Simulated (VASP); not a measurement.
# P (Im-3m) in VASP: settings compared

Aim: see how the results for P move with the level of theory and the settings. Levels: r2SCAN, PBEsol. Tasks: electric field gradients.

Everything below comes from runs of VASP 6.6.1. Logs are shortened: lines on timing, memory, paths and dates and some standing lists are left out, and cuts for length are marked.

## Step 1: The cell of the first run

Symmetry: Im-3m, No. 229, cubic system. The conventional cell has a = 3.055 Å, b = 3.055 Å, c = 3.055 Å, α = 90.00°, β = 90.00°, γ = 90.00°. Within 3.5 Å of P (site symmetry m-3m) lie 14 P at 2.65 to 3.06 Å.

This isn't the form of P at room conditions, which is orthorhombic.

## Step 2: Electric field gradients, r2SCAN

POSCAR

```
P
1.0
   -1.5275947217      1.5275947217      1.5275947217
    1.5275947217     -1.5275947217      1.5275947217
    1.5275947217      1.5275947217     -1.5275947217
P
1
Direct
    0.0000000000      0.0000000000      0.0000000000
```

INCAR.step1

```
SYSTEM = P
PREC     = Accurate       ! precision mode
ENCUT    = 440            ! plane-wave cutoff, eV
ISMEAR   = -1             ! smearing method
SIGMA    = 0.03           ! smearing width, eV
LREAL    = .False.        ! projectors in reciprocal space
LASPH    = .True.         ! aspherical terms in the spheres
NELM     = 120            ! most SCF steps
NBANDS   = 8              ! bands
GGA      = PE             ! functional
ALGO     = Normal         ! electronic algorithm
EDIFF    = 1E-5           ! SCF threshold, eV
LWAVE    = .True.         ! write WAVECAR
LCHARG   = .False.        ! write CHGCAR
GGA_COMPAT= .False.
```

INCAR.step2

```
SYSTEM = P
PREC     = Accurate       ! precision mode
ENCUT    = 440            ! plane-wave cutoff, eV
EDIFF    = 1E-8           ! SCF threshold, eV
ISMEAR   = -1             ! smearing method
SIGMA    = 0.03           ! smearing width, eV
LREAL    = .False.        ! projectors in reciprocal space
LASPH    = .True.         ! aspherical terms in the spheres
NELM     = 120            ! most SCF steps
ALGO     = Normal         ! electronic algorithm
ISIF     = 2              ! what is computed and relaxed
LWAVE    = .False.        ! write WAVECAR
LCHARG   = .False.        ! write CHGCAR
METAGGA  = R2SCAN         ! meta-GGA
LMIXTAU  = .True.       
LEFG     = .True.       
NBANDS   = 8              ! bands
ISTART   = 1            
GGA_COMPAT= .False.
```

KPOINTS

```
Automatic mesh
0
Gamma
  16 16 16
  0 0 0
```

Potentials or basis: VASP PAW PBE potentials, release 64 (P).

The run is started by

```
> cat potpaw_PBE.64/P/POTCAR > POTCAR
> cp INCAR.step1 INCAR
> mpirun -np 1 vasp_std > vasp.out
> cp INCAR.step2 INCAR
> mpirun -np 1 vasp_std > vasp.out
```

OUTCAR:

```text
SYSTEM = P
   PREC = Accurate
   ENCUT = 440
   EDIFF = 1E-8
   ISMEAR = -1
   LREAL = .False.
   LASPH = .True.
   NELM = 120
   ISIF = 2
   METAGGA = R2SCAN
   ISTART = 1

 ion  position               nearest neighbor table
   1  0.000  0.000  0.000-

  LATTYP: Found a body centered cubic cell.
 ALAT       =     3.0551894434

  Lattice vectors:

 A1 = (  -1.5275947217,   1.5275947217,   1.5275947217)
 A2 = (   1.5275947217,  -1.5275947217,   1.5275947217)
 A3 = (   1.5275947217,   1.5275947217,  -1.5275947217)

Analysis of symmetry for initial positions (statically):
=====================================================================
 Subroutine PRICEL returns:
 Original cell was already a primitive cell.

 Routine SETGRP: Setting up the symmetry group for a
 body centered cubic supercell.

 Subroutine GETGRP returns: Found 48 space group operations
 (whereof 48 operations were pure point group operations)
 out of a pool of 48 trial point group operations.

The static configuration has the point symmetry O_h .

Analysis of symmetry for dynamics (positions and initial velocities):
=====================================================================
 Subroutine PRICEL returns:
 Original cell was already a primitive cell.

 Routine SETGRP: Setting up the symmetry group for a
 body centered cubic supercell.

 Subroutine GETGRP returns: Found 48 space group operations
 (whereof 48 operations were pure point group operations)
 out of a pool of 48 trial point group operations.

The dynamic configuration has the point symmetry O_h .

 Subroutine INISYM returns: Found 48 space group operations
 (whereof 48 operations are pure point group operations),
 and found     1 'primitive' translations

----------------------------------------------------------------------------------------

                                     Primitive cell

  volume of cell :      14.2588

  direct lattice vectors                    reciprocal lattice vectors
    -1.527594722  1.527594722  1.527594722     0.000000000  0.327311945  0.327311945
     1.527594722 -1.527594722  1.527594722     0.327311945  0.000000000  0.327311945
     1.527594722  1.527594722 -1.527594722     0.327311945  0.327311945  0.000000000

  length of vectors
     2.645871671  2.645871671  2.645871671     0.462888992  0.462888992  0.462888992

  position of ions in fractional coordinates (direct lattice)
     0.000000000  0.000000000  0.000000000

  ion indices of the primitive-cell ions
   primitive index   ion index
                 1           1

----------------------------------------------------------------------------------------

 KPOINTS: Automatic mesh

Automatic generation of k-mesh.
 Grid dimensions read from file:
 generate k-points for:   16   16   16

 Generating k-lattice:

  Cartesian coordinates                     Fractional coordinates (reciprocal lattice)
     0.000000000  0.020456997  0.020456997     0.062500000  0.000000000  0.000000000
     0.020456997  0.000000000  0.020456997     0.000000000  0.062500000  0.000000000
     0.020456997  0.020456997  0.000000000     0.000000000  0.000000000  0.062500000

  Length of vectors
     0.028930562  0.028930562  0.028930562

  Shift w.r.t. Gamma in fractional coordinates (k-lattice)
     0.000000000  0.000000000  0.000000000

 Subroutine IBZKPT returns following result:
 ===========================================

 Found    145 irreducible k-points:

 Following reciprocal coordinates:
            Coordinates               Weight
  0.000000  0.000000  0.000000      1.000000
  0.062500  0.000000  0.000000     12.000000
  0.125000  0.000000  0.000000     12.000000
  0.187500  0.000000  0.000000     12.000000
  0.250000  0.000000  0.000000     12.000000
  0.312500  0.000000  0.000000     12.000000
[... 16 lines left out ...]
  0.187500  0.187500  0.000000     24.000000
  0.250000  0.187500  0.000000     48.000000
 [... further k-points ...]
   k-points           NKPTS =    145   k-points in BZ     NKDIM =    145   number of bands    NBANDS=      8
   number of dos      NEDOS =    301   number of ions     NIONS =      1
   total plane-waves  NPLWV =   5832
   dimension x,y,z NGX =    18 NGY =   18 NGZ =   18
   dimension x,y,z NGXF=    36 NGYF=   36 NGZF=   36
   ions per type =               1
   NGX,Y,Z   is equivalent  to a cutoff of  11.31, 11.31, 11.31 a.u.
   NGXF,Y,Z  is equivalent  to a cutoff of  22.62, 22.62, 22.62 a.u.
 SYSTEM =  P
   PREC   = accura    normal or accurate (medium, high low for compatibility)
   ISTART =      1    job   : 0-new  1-cont  2-samecut
   ICHARG =      0    charge: 1-file 2-atom 10-const
   ISPIN  =      1    spin polarized calculation?
   LNONCOLLINEAR =      F non collinear calculations
   LSORBIT =      F    spin-orbit coupling
   LASPH  =      T    aspherical Exc in radial PAW
   ENCUT  =  440.0 eV  32.34 Ry    5.69 a.u.   4.53  4.53  4.53*2*pi/ulx,y,z
   NELM   =    120;   NELMIN=  2; NELMDL=  0     # of ELM steps
   EDIFF  = 0.1E-07   stopping-criterion for ELM
   LREAL  =      F    real-space projection
   EDIFFG = 0.1E-06   stopping-criterion for IOM
   NSW    =      0    number of steps for IOM
   IBRION =     -1    ionic relax: 0-MD 1-quasi-New 2-CG
   NFREE  =      0    steps in history (QN), initial steepest desc. (CG)
   ISIF   =      2    stress and relaxation
   ISYM   =      2    0-nonsym 1-usesym 2-fastsym
   POTIM  = 0.5000    time-step for ionic-motion
   TEBEG  =    0.0;   TEEND  =   0.0 temperature during run
   PSTRESS=    0.0 pullay stress
   NELECT =       5.0000    total number of electrons
   NUPDOWN=      -1.0000    fix difference up-down
   EMIN   =  10.00;   EMAX   =-10.00  energy-range for DOS
   EFERMI =   0.00;   METHOD = LEGACY
   ISMEAR =    -1;   SIGMA  =   0.03  broadening in eV -4-tet -1-fermi 0-gaus
   EFERMI_NEDOS =   21; number of points for ismear=-14 and -15
   IALGO  =     38    algorithm
   IMIX   =      4    mixing-type and parameters
     AMIX     =   0.40;   BMIX     =  1.00
     AMIX_MAG =   1.60;   BMIX_MAG =  1.00
  volume/ion in A,a.u.               =      14.26        96.22
  Fermi-wavevector in a.u.,A,eV,Ry     =   1.154436  2.181569 18.132803  1.332723
  Thomas-Fermi vector in A             =   2.291073
   LORBIT       =      0    0 simple, 1 ext, 2 COOP (PROOUT), +10 PAW based schemes
   METAGGA = R2SCAN    functional components
   LHFCALC =     F    Hartree Fock is set to
   AEXX    =    0.0000 exact exchange contribution
   IVDW    =     0    specifies the selected vdW correction
   LEPSILON=     F    determine dielectric tensor
   LRPA    =     F    only Hartree local field effects (RPA)
 non-spin polarized calculation
  energy-cutoff  :      440.00
  volume of cell :       14.26
 maximum number of plane-waves:       321
   NGX =  9   NGY =  9   NGZ =  9

 number of electron       5.0000001 magnetization

 Free energy of the ion-electron system (eV)
  ---------------------------------------------------
  ext. energy  EPLUGINS =         0.00000000
  ---------------------------------------------------
  free energy    TOTEN  =        -8.05274089 eV

  energy without entropy =       -8.05094021  energy(sigma->0) =       -8.05184055

 E-fermi :   9.9291     XC(G=0): -12.2401

 val. band max:        9.9043098976   @ k =  -0.2500   0.2500   0.0625
 cond. band min:       9.9512501717   @ k =  -0.4375   0.4375   0.1875
 fundamental gap:      0.0469402741
 Fermi energy:         9.9290768207

 k-point     1 :       0.0000    0.0000    0.0000
  band No.  band energies     occupation
      1      -7.3516      2.00000
      2      17.5369      0.00000
      3      17.5369      0.00000
      4      17.5369      0.00000
      5      22.5484      0.00000
      6      22.5484      0.00000
      7      22.5484      0.00000
      8      27.0127      0.00000

 k-point     2 :       0.0625    0.0000    0.0000
  band No.  band energies     occupation
      1      -7.2276      2.00000
      2      16.7121      0.00000
      3      17.0601      0.00000
      4      17.4618      0.00000
      5      22.1992      0.00000
      6      22.7217      0.00000
      7      23.2439      0.00000
      8      26.2234      0.00000
[... 221 lines left out ...]
 k-point    23 :       0.1875    0.1875    0.0000
  band No.  band energies     occupation
      1      -4.0465      2.00000
      2       8.5314      2.00000
      3      10.2898      0.00001
      4      14.6266      0.00000
      5      20.6552      0.00000
      6      22.5953      0.00000
      7      26.4656      0.00000
      8      28.1098      0.00000

 k-point    24 :       0.2500    0.1875    0.0000
  band No.  band energies     occupation
      1      -2.8568      2.00000
      2       6.6516      2.00000
      3       9.1143      2.00000
      4      14.1066      0.00000
      5      20.5792      0.00000
      6      22.8708      0.00000
      7      26.9464      0.00000
      8      29.0888      0.00000

 [... further k-points ...]

------------------------ aborting loop because EDIFF is reached ----------------------------------------

  FORCE on cell =-STRESS in cart. coord.  units (eV):
  Direction    XX          YY          ZZ          XY          YZ          ZX
  --------------------------------------------------------------------------------------
  -------------------------------------------------------------------------------------
  Total        0.0256976      0.0256976      0.0256976     -0.0000000      0.0000000      0.0000000
  in kB        2.8874789      2.8874789      2.8874789     -0.0000000      0.0000000      0.0000000
  external PRESSURE =       2.8874789 kB  Pullay stress =       0.0000000 kB

 VOLUME and BASIS-vectors are now :
 -----------------------------------------------------------------------------
  energy-cutoff  :      440.00
  volume of cell :       14.26
      direct lattice vectors                 reciprocal lattice vectors
    -1.527594722  1.527594722  1.527594722     0.000000000  0.327311945  0.327311945
     1.527594722 -1.527594722  1.527594722     0.327311945  0.000000000  0.327311945
     1.527594722  1.527594722 -1.527594722     0.327311945  0.327311945  0.000000000

 POSITION                                       TOTAL-FORCE (eV/Angst)
 -----------------------------------------------------------------------------------
      0.00000      0.00000      0.00000        -0.000000     -0.000000      0.000000
 -----------------------------------------------------------------------------------
    total drift:                                0.000000      0.000000     -0.000000

  FREE ENERGIE OF THE ION-ELECTRON SYSTEM (eV)
  ---------------------------------------------------
  free  energy   TOTEN  =        -8.0527408932 eV

  energy  without entropy=       -8.0509402094  energy(sigma->0) =       -8.05184055

 Electric field gradients (V/A^2)
---------------------------------------------------------------------
 ion       V_xx      V_yy      V_zz      V_xy      V_xz      V_yz
---------------------------------------------------------------------
   1       0.000     0.000    -0.000    -0.000    -0.000    -0.000
---------------------------------------------------------------------

 Electric field gradients after diagonalization (V/A^2)
 (convention: |V_zz| > |V_xx| > |V_yy|)
----------------------------------------------------------------------
 ion       V_xx      V_yy      V_zz     asymmetry (V_yy - V_xx)/ V_zz
----------------------------------------------------------------------
   1       0.000     0.000    -0.001       0.000
----------------------------------------------------------------------

           NMR quadrupolar parameters

 Cq : quadrupolar parameter    Cq=e*Q*V_zz/h
 eta: asymmetry parameters     (V_yy - V_xx)/ V_zz
 Q  : nuclear electric quadrupole moment in mb (millibarn)
----------------------------------------------------------------------
 ion       Cq(MHz)       eta       Q (mb)
----------------------------------------------------------------------
   1      -0.000       0.000       1.000
----------------------------------------------------------------------
```

It took 64 s on 1 thread of Intel Xeon 8481C, shared host; peak memory 0.12 GiB.

What came out:

| Property | Result |
| --- | --- |
| Free energy | -8.0527 eV |
| Pressure | 0.3 GPa |
| Band gap on the k mesh | zero (an odd number of electrons rules out a gap without spin polarisation) |
| Largest electric field gradient by atom | under 0.05 V/Å² on every atom |

Levels at points of the mesh, in eV from the Fermi level:
```csv
k point,band 1,band 2,band 3,band 4,band 5,band 6
"(0.00, 0.00, 0.00)",-17.28,7.61,7.61,7.61,12.62,12.62
"(0.50, 0.00, 0.00)",-10.46,-8.24,2.54,5.69,7.79,8.94
"(0.50, 0.50, 0.50)",-4.23,-2.82,-2.82,-2.82,2.83,2.83
```

Caveat: the PAW data sets were made with another functional, which shifts forces and pressure a little; an odd number of electrons without spin polarisation forces a metal; a magnetic or distorted state may lie lower.

## Step 3: Electric field gradients, PBEsol

INCAR

```
PREC = Accurate
ENCUT = 400
EDIFF = 1E-8
ISMEAR = -1
SIGMA = 0.03
LREAL = False
LASPH = True
NELM = 120
ALGO = Normal
ISIF = 2
LWAVE = False
LCHARG = False
GGA = PS
LEFG = True
NBANDS = 8
GGA_COMPAT = False
```

KPOINTS

```
Automatic mesh
0
Gamma
  16 16 16
```

POSCAR is that of step 2.

Potentials or basis: VASP PAW PBE potentials, release 64 (P).

The run is started by

```
> cat potpaw_PBE.64/P/POTCAR > POTCAR
> mpirun -np 1 vasp_std > vasp.out
```

OUTCAR:

```text
PREC = Accurate
   ENCUT = 400
   EDIFF = 1E-8
   ISMEAR = -1
   LREAL = False
   LASPH = True
   NELM = 120
   ISIF = 2
   GGA = PS

 ion  position               nearest neighbor table
   1  0.000  0.000  0.000-

  LATTYP: Found a body centered cubic cell.
 ALAT       =     3.0551894434

  Lattice vectors:

 A1 = (  -1.5275947217,   1.5275947217,   1.5275947217)
[... 471 lines left out ...]
    total drift:                                0.000000      0.000000      0.000000

  FREE ENERGIE OF THE ION-ELECTRON SYSTEM (eV)
  ---------------------------------------------------
  free  energy   TOTEN  =        -5.2099918207 eV

  energy  without entropy=       -5.2082793239  energy(sigma->0) =       -5.20913557

 Electric field gradients (V/A^2)
---------------------------------------------------------------------
 ion       V_xx      V_yy      V_zz      V_xy      V_xz      V_yz
---------------------------------------------------------------------
   1      -0.000    -0.000     0.000    -0.000    -0.000    -0.000
---------------------------------------------------------------------

 Electric field gradients after diagonalization (V/A^2)
 (convention: |V_zz| > |V_xx| > |V_yy|)
----------------------------------------------------------------------
 ion       V_xx      V_yy      V_zz     asymmetry (V_yy - V_xx)/ V_zz
----------------------------------------------------------------------
   1       0.000     0.000    -0.001       0.000
----------------------------------------------------------------------

           NMR quadrupolar parameters

 Cq : quadrupolar parameter    Cq=e*Q*V_zz/h
 eta: asymmetry parameters     (V_yy - V_xx)/ V_zz
 Q  : nuclear electric quadrupole moment in mb (millibarn)
----------------------------------------------------------------------
 ion       Cq(MHz)       eta       Q (mb)
----------------------------------------------------------------------
   1      -0.000       0.000       1.000
----------------------------------------------------------------------
```

OSZICAR:

```text
N       E                     dE             d eps       ncg     rms          rms(c)
DAV:   1    -0.131653558940E+01   -0.13165E+01   -0.18119E+03  2432   0.360E+02
DAV:   2    -0.519342051615E+01   -0.38769E+01   -0.37732E+01  3584   0.405E+01
DAV:   3    -0.522008312098E+01   -0.26663E-01   -0.26652E-01  2528   0.363E+00
DAV:   4    -0.522011374432E+01   -0.30623E-04   -0.30623E-04  3840   0.131E-01
DAV:   5    -0.522011375410E+01   -0.97821E-08   -0.97499E-08  2576   0.105E-03    0.400E+00
DAV:   6    -0.521293637295E+01    0.71774E-02   -0.50789E-03  2456   0.357E-01    0.230E+00
DAV:   7    -0.521000143884E+01    0.29349E-02   -0.82929E-03  2600   0.458E-01    0.106E-01
DAV:   8    -0.520999208308E+01    0.93558E-05   -0.65194E-05  3136   0.518E-02    0.170E-02
DAV:   9    -0.520999212110E+01   -0.38021E-07   -0.51485E-07  3296   0.582E-03    0.565E-03
DAV:  10    -0.520999180048E+01    0.32062E-06   -0.96754E-08  2768   0.170E-03    0.294E-04
DAV:  11    -0.520999182361E+01   -0.23133E-07   -0.16237E-09  1872   0.265E-04    0.601E-05
DAV:  12    -0.520999182070E+01    0.29086E-08   -0.32589E-11  1384   0.515E-05
   1 F= -.52099918E+01 E0= -.52091356E+01  d E =-.171250E-02
```

It took 5.4 s on 1 thread of Intel Xeon 8481C, shared host; peak memory 0.12 GiB.

Results:

| Quantity | Value |
| --- | --- |
| Free energy | -5.2100 eV |
| Pressure | -3.8 GPa |
| Band gap on the k mesh | zero (an odd number of electrons rules out a gap without spin polarisation) |
| Largest electric field gradient by atom | under 0.05 V/Å² on every atom |

Caveat: the cell stands under tension; the PAW data sets were made with another functional, which shifts forces and pressure a little; an odd number of electrons without spin polarisation forces a metal; a magnetic or distorted state may lie lower.

The gap in the log of VASP goes by the Fermi energy; the results here count the filled bands.